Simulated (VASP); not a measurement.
A run of VASP 6.6.1 is set up as follows.

Contents of INCAR:

```
  ALGO = Normal
  DIPOL = 0.5 0.5 0.500
  EDIFF = 1E-6
  ENCUT = 520
  GGA = PE
  GGA_COMPAT = F
  IDIPOL = 3
  ISIF = 2
  ISMEAR = 0
  LASPH = T
  LCHARG = T
  LDIPOL = T
  LELF = T
  LREAL = F
  LVACPOTAV = T
  LVHAR = T
  LWAVE = F
  NBANDS = 40
  NELM = 120
  NELMDL = -8
  PREC = Accurate
  SIGMA = 0.1
```

KPOINTS

```
k-points
0
Gamma
  8 8 1
```

The input POSCAR:

```
Mg3C5
1.0
    3.3700356489      0.0000000000      0.0000000000
    0.0926222400      3.3687625911      0.0000000000
    0.0000000000      0.0000000000     34.4998400158
C Mg
10 6
Direct
    0.6269995900      0.6269995900      0.2898564166
    0.4864783900      0.4864783900      0.3232692425
    0.0215199600      0.0215199600      0.3965393129
    0.8809987600      0.8809987600      0.4299521389
    0.7404775600      0.7404775600      0.4633649648
    0.2746641413      0.2746641413      0.5374955788
    0.1319972215      0.1319972215      0.5707487233
    0.9933495441      0.9933495441      0.6040362657
    0.5111527564      0.5111527564      0.6732641347
    0.3638898317      0.3638898317      0.7033190460
    0.0116199400      0.0116199400      0.3317310249
    0.4963784100      0.4963784100      0.3880775305
    0.2656191100      0.2656191100      0.4718267472
    0.7500488988      0.7500488988      0.5279093738
    0.5239414065      0.5239414065      0.6097857068
   -0.0332858098     -0.0332858098      0.6749257934
```

Potentials or basis: VASP PAW PBE potentials, release 64 (C, Mg).

Command:

```sh
$ cat potpaw_PBE.64/C/POTCAR potpaw_PBE.64/Mg/POTCAR > POTCAR
$ mpirun -np 1 vasp_std > vasp.out
```

Q: Estimate the largest force.

A: 3.949 eV/Å.

Q: Estimate the band gap on the k mesh.

A: 1.86 eV (least direct gap 2.26 eV).

Forces in eV/Å, atoms in the order of the input:
```
C   -1.278 -1.243  3.524
C    1.365  1.328 -2.224
C   -0.181 -0.176  0.369
C   -0.042 -0.041  0.019
C    0.139  0.135 -0.407
C    0.018  0.018 -0.031
C    0.008  0.007 -0.011
C   -0.012 -0.012  0.058
C    0.078  0.076 -0.122
C   -0.061 -0.059  0.129
Mg   0.061  0.060 -1.454
Mg  -0.069 -0.067 -0.002
Mg   0.012  0.012  0.196
Mg   0.001  0.001 -0.006
Mg  -0.010 -0.010  0.002
Mg  -0.028 -0.028 -0.038
```

The PBE single point behind this (16 atoms in its input) took 15 min (wall time) on one MPI rank of Intel Xeon (Emerald Rapids). The host was shared with other jobs, which can slow a run.
